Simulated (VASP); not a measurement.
# VN2 (I4/mcm) in VASP: a series of runs

Runs on VN2. Level: PBEsol. Tasks: single point.

All numbers are computed with VASP 6.6.1; they aren't measurements. Logs are shortened: lines on timing, memory, paths and dates and some standing lists are left out, and cuts for length are marked.

**1. The cell of the first run**

Symmetry: I4/mcm, No. 140, tetragonal system. Conventional cell: a = 4.301 Å, b = 4.301 Å, c = 4.983 Å, α = 90.00°, β = 90.00°, γ = 90.00°. Within 2.8 Å of V (site symmetry 422) lie 8 N at 2.13 Å and 2 V at 2.49 Å. N (site symmetry m2m) has 1 N at 1.40 Å within 1.9 Å.

**2. Single point, PBEsol**

The input, INCAR:

```
SYSTEM = VN2
PREC = Accurate
ENCUT = 520
EDIFF = 1E-6
ISMEAR = 0
SIGMA = 0.5
LREAL = .False.
LASPH = .True.
NELM = 80
ALGO = Normal
ISIF = 2
LWAVE = .False.
LCHARG = .False.
GGA = PS
NBANDS = 32
```

The input, KPOINTS:

```
Automatic mesh
0
Gamma
  12 12 12
  0 0 0
```

The input, POSCAR:

```
VN2
1.0
   -2.1507500000      2.1507500000      2.4913500000
    2.1507500000     -2.1507500000      2.4913500000
    2.1507500000      2.1507500000     -2.4913500000
V N
2 4
Direct
    0.2500000000      0.2500000000      0.0000000000
    0.7500000000      0.7500000000      0.0000000000
    0.1151000000      0.6151000000      0.7302000000
    0.6151000000      0.8849000000      0.5000000000
    0.8849000000      0.3849000000      0.2698000000
    0.3849000000      0.1151000000      0.5000000000
```

Potentials or basis: VASP PAW PBE potentials, release 64 (V_sv, N).

On the command line:

```
cat potpaw_PBE.64/V_sv/POTCAR potpaw_PBE.64/N/POTCAR > POTCAR
mpirun -np 1 vasp_std > vasp.out
```

OUTCAR:

```text
SYSTEM = VN2
   PREC = Accurate
   ENCUT = 520
   EDIFF = 1E-6
   ISMEAR = 0
   LREAL = .False.
   LASPH = .True.
   NELM = 80
   ISIF = 2
   GGA = PS

 ion  position               nearest neighbor table
   1  0.250  0.250  0.000-   5 2.13   3 2.13   4 2.13   6 2.13   6 2.13   3 2.13   4 2.13   5 2.13
                             2 2.49   2 2.49
   2  0.750  0.750  0.000-   5 2.13   3 2.13   4 2.13   6 2.13   4 2.13   6 2.13   3 2.13   5 2.13
                             1 2.49   1 2.49
   3  0.115  0.615  0.730-   5 1.40   1 2.13   1 2.13   2 2.13   2 2.13
   4  0.615  0.885  0.500-   6 1.40   2 2.13   1 2.13   2 2.13   1 2.13
   5  0.885  0.385  0.270-   3 1.40   2 2.13   1 2.13   2 2.13   1 2.13
   6  0.385  0.115  0.500-   4 1.40   1 2.13   2 2.13   1 2.13   2 2.13

  LATTYP: Found a body centered tetragonal cell.
 ALAT       =     4.3015000000
 C/A-ratio  =     1.1583633616

  Lattice vectors:

 A1 = (  -2.1507500000,   2.1507500000,   2.4913500000)
 A2 = (   2.1507500000,  -2.1507500000,   2.4913500000)
 A3 = (   2.1507500000,   2.1507500000,  -2.4913500000)

Analysis of symmetry for initial positions (statically):
=====================================================================
 Subroutine PRICEL returns:
 Original cell was already a primitive cell.

 Routine SETGRP: Setting up the symmetry group for a
 body centered tetragonal supercell.

 Subroutine GETGRP returns: Found 16 space group operations
 (whereof  8 operations were pure point group operations)
 out of a pool of 16 trial point group operations.

The static configuration has the point symmetry C_4h.
 The point group associated with its full space group is D_4h.

Analysis of symmetry for dynamics (positions and initial velocities):
=====================================================================
 Subroutine PRICEL returns:
 Original cell was already a primitive cell.

 Routine SETGRP: Setting up the symmetry group for a
 body centered tetragonal supercell.

 Subroutine GETGRP returns: Found 16 space group operations
 (whereof  8 operations were pure point group operations)
 out of a pool of 16 trial point group operations.

The dynamic configuration has the point symmetry C_4h.
 The point group associated with its full space group is D_4h.

 Subroutine INISYM returns: Found 16 space group operations
 (whereof  8 operations are pure point group operations),
 and found     1 'primitive' translations

----------------------------------------------------------------------------------------

                                     Primitive cell

  volume of cell :      46.0972

  direct lattice vectors                    reciprocal lattice vectors
    -2.150750000  2.150750000  2.491350000     0.000000000  0.232477043  0.200694403
     2.150750000 -2.150750000  2.491350000     0.232477043  0.000000000  0.200694403
     2.150750000  2.150750000 -2.491350000     0.232477043  0.232477043  0.000000000

  length of vectors
     3.931701406  3.931701406  3.931701406     0.307121830  0.307121830  0.328772187

  position of ions in fractional coordinates (direct lattice)
     0.250000000  0.250000000  0.000000000
     0.750000000  0.750000000  0.000000000
     0.115100000  0.615100000  0.730200000
     0.615100000  0.884900000  0.500000000
     0.884900000  0.384900000  0.269800000
     0.384900000  0.115100000  0.500000000

  ion indices of the primitive-cell ions
   primitive index   ion index
                 1           1
                 2           2
                 3           3
                 4           4
                 5           5
                 6           6

----------------------------------------------------------------------------------------

 KPOINTS: Automatic mesh

Automatic generation of k-mesh.
 Grid dimensions read from file:
 generate k-points for:   12   12   12

 Generating k-lattice:

  Cartesian coordinates                     Fractional coordinates (reciprocal lattice)
     0.000000000  0.019373087  0.016724534     0.083333333  0.000000000  0.000000000
     0.019373087  0.000000000  0.016724534     0.000000000  0.083333333  0.000000000
     0.019373087  0.019373087  0.000000000     0.000000000  0.000000000  0.083333333

  Length of vectors
     0.025593486  0.025593486  0.027397682

  Shift w.r.t. Gamma in fractional coordinates (k-lattice)
     0.000000000  0.000000000  0.000000000

 Subroutine IBZKPT returns following result:
 ===========================================

 Found    163 irreducible k-points:

 Following reciprocal coordinates:
            Coordinates               Weight
  0.000000  0.000000  0.000000      1.000000
  0.083333 -0.000000  0.000000      8.000000
  0.166667 -0.000000  0.000000      8.000000
  0.250000  0.000000  0.000000      8.000000
  0.333333 -0.000000  0.000000      8.000000
  0.416667  0.000000 -0.000000      8.000000
[... 16 lines left out ...]
  0.500000  0.166667  0.000000     16.000000
 -0.416667  0.166667  0.000000     16.000000
 [... further k-points ...]
   k-points           NKPTS =    163   k-points in BZ     NKDIM =    163   number of bands    NBANDS=     32
   number of dos      NEDOS =    301   number of ions     NIONS =      6
   total plane-waves  NPLWV =  27000
   dimension x,y,z NGX =    30 NGY =   30 NGZ =   30
   dimension x,y,z NGXF=    60 NGYF=   60 NGZF=   60
   ions per type =               2   4
   NGX,Y,Z   is equivalent  to a cutoff of  12.69, 12.69, 12.69 a.u.
   NGXF,Y,Z  is equivalent  to a cutoff of  25.37, 25.37, 25.37 a.u.
 SYSTEM =  VN2
   PREC   = accura    normal or accurate (medium, high low for compatibility)
   ISTART =      0    job   : 0-new  1-cont  2-samecut
   ICHARG =      2    charge: 1-file 2-atom 10-const
   ISPIN  =      1    spin polarized calculation?
   LNONCOLLINEAR =      F non collinear calculations
   LSORBIT =      F    spin-orbit coupling
   LASPH  =      T    aspherical Exc in radial PAW
   ENCUT  =  520.0 eV  38.22 Ry    6.18 a.u.   7.31  7.31  7.31*2*pi/ulx,y,z
   NELM   =     80;   NELMIN=  2; NELMDL= -5     # of ELM steps
   EDIFF  = 0.1E-05   stopping-criterion for ELM
   LREAL  =      F    real-space projection
[... 7 lines left out ...]
   TEBEG  =    0.0;   TEEND  =   0.0 temperature during run
   PSTRESS=    0.0 pullay stress
   NELECT =      46.0000    total number of electrons
   NUPDOWN=      -1.0000    fix difference up-down
   EMIN   =  10.00;   EMAX   =-10.00  energy-range for DOS
   EFERMI =   0.00;   METHOD = LEGACY
   ISMEAR =     0;   SIGMA  =   0.50  broadening in eV -4-tet -1-fermi 0-gaus
   EFERMI_NEDOS =   21; number of points for ismear=-14 and -15
   IALGO  =     38    algorithm
   IMIX   =      4    mixing-type and parameters
     AMIX     =   0.40;   BMIX     =  1.00
     AMIX_MAG =   1.60;   BMIX_MAG =  1.00
  volume/ion in A,a.u.               =       7.68        51.85
  Fermi-wavevector in a.u.,A,eV,Ry     =   1.635947  3.091492 36.413581  2.676323
  Thomas-Fermi vector in A             =   2.727335
   LORBIT       =      0    0 simple, 1 ext, 2 COOP (PROOUT), +10 PAW based schemes
   GGA     = PS    functional components
   LHFCALC =     F    Hartree Fock is set to
   AEXX    =    0.0000 exact exchange contribution
   IVDW    =     0    specifies the selected vdW correction
   LEPSILON=     F    determine dielectric tensor
   LRPA    =     F    only Hartree local field effects (RPA)
 non-spin polarized calculation
 Gauss-broadening in eV      SIGMA  =   0.50
  energy-cutoff  :      520.00
  volume of cell :       46.10
 maximum number of plane-waves:      1268
 NGX is ok and might be reduce to    30
   NGX = 15   NGY = 15   NGZ = 15

 number of electron      46.0000009 magnetization

 Free energy of the ion-electron system (eV)
  ---------------------------------------------------
  ext. energy  EPLUGINS =         0.00000000
  ---------------------------------------------------
  free energy    TOTEN  =       -57.08031182 eV

  energy without entropy =      -56.79099335  energy(sigma->0) =      -56.93565259

 E-fermi :  11.2346     XC(G=0): -13.8838

 val. band max:       11.2024225751   @ k =  -0.3333   0.5000   0.3333
 cond. band min:      11.2395515560   @ k =  -0.0833  -0.4167   0.0833
 fundamental gap:      0.0371289809
 Fermi energy:        11.2346270704

 k-point     1 :       0.0000    0.0000    0.0000
  band No.  band energies     occupation
      1     -53.9916      2.00000
      2     -53.8260      2.00000
      3     -28.2371      2.00000
      4     -27.9393      2.00000
      5     -27.9393      2.00000
      6     -27.9288      2.00000
[... 24 lines left out ...]
     31      13.6512      0.00000
     32      15.8467      0.00000

 k-point     2 :       0.0833   -0.0000    0.0000
  band No.  band energies     occupation
      1     -53.9888      2.00000
      2     -53.8288      2.00000
      3     -28.2236      2.00000
      4     -27.9399      2.00000
      5     -27.9397      2.00000
      6     -27.9302      2.00000
[... 24 lines left out ...]
     31      13.7482      0.00000
     32      15.7379      0.00000

 k-point     3 :       0.1667   -0.0000    0.0000
  band No.  band energies     occupation
      1     -53.9804      2.00000
      2     -53.8369      2.00000
      3     -28.1838      2.00000
      4     -27.9418      2.00000
      5     -27.9407      2.00000
      6     -27.9339      2.00000
[... 24 lines left out ...]
     31      14.0087      0.00000
     32      15.4269      0.00000

 k-point     4 :       0.2500    0.0000    0.0000
  band No.  band energies     occupation
      1     -53.9671      2.00000
      2     -53.8500      2.00000
      3     -28.1198      2.00000
      4     -27.9442      2.00000
      5     -27.9420      2.00000
      6     -27.9389      2.00000
[... 24 lines left out ...]
     31      14.1728      0.00000
     32      14.9768      0.00000

 k-point     5 :       0.3333   -0.0000    0.0000
  band No.  band energies     occupation
      1     -53.9498      2.00000
      2     -53.8670      2.00000
      3     -28.0357      2.00000
      4     -27.9461      2.00000
      5     -27.9443      2.00000
      6     -27.9429      2.00000
[... 584 lines left out ...]
     31      14.1928      0.00000
     32      14.8606      0.00000

 k-point    22 :       0.4167    0.1667    0.0000
  band No.  band energies     occupation
      1     -53.9226      2.00000
      2     -53.8936      2.00000
      3     -28.0286      2.00000
      4     -27.9633      2.00000
      5     -27.9425      2.00000
      6     -27.9335      2.00000
[... 24 lines left out ...]
     31      14.1351      0.00000
     32      14.9940      0.00000

 k-point    23 :       0.5000    0.1667    0.0000
  band No.  band energies     occupation
      1     -53.9423      2.00000
      2     -53.8738      2.00000
      3     -28.0516      2.00000
      4     -28.0318      2.00000
      5     -27.9559      2.00000
      6     -27.9302      2.00000
[... 24 lines left out ...]
     31      14.2157      0.00000
     32      15.0638      0.00000

 k-point    24 :      -0.4167    0.1667    0.0000
  band No.  band energies     occupation
      1     -53.9598      2.00000
      2     -53.8565      2.00000
      3     -28.1362      2.00000
      4     -28.0278      2.00000
      5     -27.9540      2.00000
      6     -27.9269      2.00000
[... 24 lines left out ...]
     31      14.3665      0.00000
     32      15.0430      0.00000

 [... further k-points ...]
[... 5 lines left out ...]
  --------------------------------------------------------------------------------------
  -------------------------------------------------------------------------------------
  Total       -3.1498607     -3.1498607     -2.3338814      0.0000000     -0.0000000      0.0000000
  in kB     -109.4781207   -109.4781207    -81.1175385      0.0000000     -0.0000000      0.0000000
  external PRESSURE =    -100.0245933 kB  Pullay stress =       0.0000000 kB

 VOLUME and BASIS-vectors are now :
 -----------------------------------------------------------------------------
  energy-cutoff  :      520.00
  volume of cell :       46.10
      direct lattice vectors                 reciprocal lattice vectors
    -2.150750000  2.150750000  2.491350000     0.000000000  0.232477043  0.200694403
     2.150750000 -2.150750000  2.491350000     0.232477043  0.000000000  0.200694403
     2.150750000  2.150750000 -2.491350000     0.232477043  0.232477043  0.000000000

 POSITION                                       TOTAL-FORCE (eV/Angst)
 -----------------------------------------------------------------------------------
      0.00000      0.00000      1.24568        -0.000000     -0.000000     -0.000000
      0.00000      0.00000      3.73703        -0.000000     -0.000000     -0.000000
      2.64585      0.49510      0.00000        -0.269313     -0.269313     -0.000000
      1.65565      0.49510      2.49135         0.269313     -0.269313     -0.000000
     -0.49510      1.65565      2.49135         0.269313      0.269313      0.000000
      0.49510      1.65565      0.00000        -0.269313      0.269313      0.000000
 -----------------------------------------------------------------------------------
    total drift:                                0.000000      0.000000     -0.000000

  FREE ENERGIE OF THE ION-ELECTRON SYSTEM (eV)
  ---------------------------------------------------
  free  energy   TOTEN  =       -57.0803118232 eV

  energy  without entropy=      -56.7909933507  energy(sigma->0) =      -56.93565259
```

Wall time 1.8 min (1 thread of Intel Xeon 6975P-C (Granite Rapids), shared host); peak memory 0.3 GiB.

Results:

```yaml
Free_energy: -57.0803 eV
Pressure: -10.0 GPa
Largest_force: 0.381 eV/Å
Band_gap_on_the_k_mesh: zero (band 23 reaches 11.57 eV, above the bottom of band 24 at 11.19 eV)
```

Forces on the atoms (eV/Å):
```
V    0.000  0.000  0.000
V    0.000  0.000  0.000
N   -0.269 -0.269  0.000
N    0.269 -0.269  0.000
N    0.269  0.269  0.000
N   -0.269  0.269  0.000
```

Caveat: the PAW data sets were made with another functional, which shifts forces and pressure a little; the run has no spin polarisation. With open d or f shells a metallic result of PBEsol can be an artefact of self-interaction; +U or a hybrid may open a gap.

**3. Single point, PBEsol**

The input, INCAR:

```
SYSTEM = VN2
  PREC = Accurate
  ENCUT = 520
  EDIFF = 1E-6
  ISMEAR = -1
  SIGMA = 0.02
  LREAL = .FALSE.
  LASPH = .TRUE.
  NELM = 100
  ALGO = Normal
  ISIF = 2
  LWAVE = .FALSE.
  LCHARG = .FALSE.
  GGA = PS
  NBANDS = 32
```

The input, KPOINTS:

```
regular mesh
0
G
  12 12 12
  0 0 0
```

POSCAR is that of step 2.

Potentials or basis: VASP PAW PBE potentials, release 64 (V_sv, N).

On the command line:

```
cat potpaw_PBE.64/V_sv/POTCAR potpaw_PBE.64/N/POTCAR > POTCAR
mpirun -np 1 vasp_std > vasp.out
```

Run time: 2 min. Hardware: 1 thread of Intel Xeon 6975P-C (Granite Rapids), shared host; peak memory 0.31 GiB.

It converged, with:

```yaml
Free_energy: -56.9325 eV
Pressure: -10.9 GPa
Largest_force: 0.382 eV/Å
Band_gap_on_the_k_mesh: zero (band 23 reaches 11.56 eV, above the bottom of band 24 at 11.20 eV)
```

Forces in eV/Å, atoms in the order of the input:
```
V    0.000  0.000  0.000
V    0.000  0.000  0.000
N   -0.270 -0.270  0.000
N    0.270 -0.270  0.000
N    0.270  0.270  0.000
N   -0.270  0.270  0.000
```

Stress tensor (GPa, compression positive):
```
-10.65   0.00   0.00
  0.00 -10.65   0.00
  0.00   0.00 -11.45
```

Levels at points of the mesh, in eV from the Fermi level:
| k point | band 19 | band 20 | band 21 | band 22 | band 23 | band 24 | band 25 | band 26 | band 27 | band 28 |
| --- | --- | --- | --- | --- | --- | --- | --- | --- | --- | --- |
| (0.00, 0.00, 0.00) | -3.37 | -2.94 | -2.66 | -2.66 | -2.66 | 0.75 | 0.89 | 0.89 | 1.33 | 1.95 |
| (0.50, 0.00, 0.00) | -3.42 | -3.42 | -3.21 | -3.21 | 0.16 | 0.16 | 0.72 | 0.72 | 1.04 | 1.04 |
| (0.50, 0.50, 0.00) | -4.95 | -4.64 | -2.80 | -2.60 | -1.40 | -0.01 | 0.77 | 1.10 | 1.85 | 2.18 |
| (0.50, 0.50, 0.50) | -4.71 | -2.17 | -2.17 | -0.28 | -0.16 | -0.12 | -0.10 | 0.02 | 1.93 | 1.93 |

Caveat: the PAW data sets were made with another functional, which shifts forces and pressure a little; the run has no spin polarisation. With open d or f shells a metallic result of PBEsol can be an artefact of self-interaction; +U or a hybrid may open a gap.

**4. Single point, PBEsol**

The input, INCAR:

```
SYSTEM = VN2
PREC     = Accurate       ! precision mode
ENCUT    = 520            ! plane-wave cutoff, eV
EDIFF    = 1E-6           ! SCF threshold, eV
ISMEAR   = -1             ! smearing method
SIGMA    = 0.5            ! smearing width, eV
LREAL    = .FALSE.        ! projectors in reciprocal space
LASPH    = .TRUE.         ! aspherical terms in the spheres
NELM     = 60             ! most SCF steps
ALGO     = Normal         ! electronic algorithm
ISIF     = 2              ! what is computed and relaxed
LWAVE    = .FALSE.        ! write WAVECAR
LCHARG   = .FALSE.        ! write CHGCAR
GGA      = PS             ! functional
NBANDS   = 32             ! bands
```

The input, KPOINTS:

```
Automatic mesh
0
G
  12 12 12
  0 0 0
```

POSCAR is that of step 3.

On the command line:

```
cat potpaw_PBE.64/V_sv/POTCAR potpaw_PBE.64/N/POTCAR > POTCAR
mpirun -np 1 vasp_std > vasp.out
```

It took 1.9 min on 1 thread of Intel Xeon 6975P-C (Granite Rapids), shared host; peak memory 0.31 GiB.

Results (log left out):

| Property | Result |
| --- | --- |
| Free energy | -57.9061 eV |
| Pressure | -5.6 GPa |
| Largest force | 0.574 eV/Å |
| Band gap on the k mesh | zero (band 23 reaches 11.61 eV, above the bottom of band 24 at 11.22 eV) |

Forces on the atoms (eV/Å):
```
V    0.000  0.000  0.000
V    0.000  0.000  0.000
N   -0.406 -0.406  0.000
N    0.406 -0.406  0.000
N    0.406  0.406  0.000
N   -0.406  0.406  0.000
```

Stress tensor (GPa, compression positive):
```
-9.71  0.00  0.00
 0.00 -9.71  0.00
 0.00  0.00  2.61
```

Levels at points of the mesh, in eV from the Fermi level:
```
           k point  band 19  band 20  band 21  band 22  band 23  band 24  band 25  band 26  band 27  band 28
(0.00, 0.00, 0.00)    -2.99    -2.53    -2.23    -2.23    -2.19     1.31     1.35     1.35     1.85     2.37
(0.50, 0.00, 0.00)    -3.00    -3.00    -2.76    -2.76     0.58     0.58     1.22     1.22     1.55     1.55
(0.50, 0.50, 0.00)    -4.54    -4.21    -2.32    -2.19    -1.00     0.51     1.24     1.62     2.38     2.64
(0.50, 0.50, 0.50)    -4.25    -1.73    -1.73     0.22     0.25     0.37     0.43     0.57     2.37     2.37
```

Caveat: the PAW data sets were made with another functional, which shifts forces and pressure a little; the run has no spin polarisation.

**5. Summary**

| smearing | gap on the mesh (eV) | pressure (GPa) | largest force (eV/Å) |
| --- | --- | --- | --- |
| gaussian 0.5 eV | none | -10.0 | 0.38 |
| fermi-dirac 0.02 eV | none | -10.9 | 0.38 |
| fermi-dirac 0.5 eV | none | -5.6 | 0.57 |

Alike in all rows: task single point; level PBEsol; potentials or basis VASP PAW PBE potentials, release 64 (V_sv, N); no spin polarisation; cell as given; k mesh 12 × 12 × 12; cutoff (eV) 520.

Every run on the cell as given and a fine mesh finds a metal.

Caveats: the PAW data sets were made with another functional, which shifts forces and pressure a little; the run has no spin polarisation.

Total energies depend on the potentials used, so only differences within one code and one set of settings carry meaning.
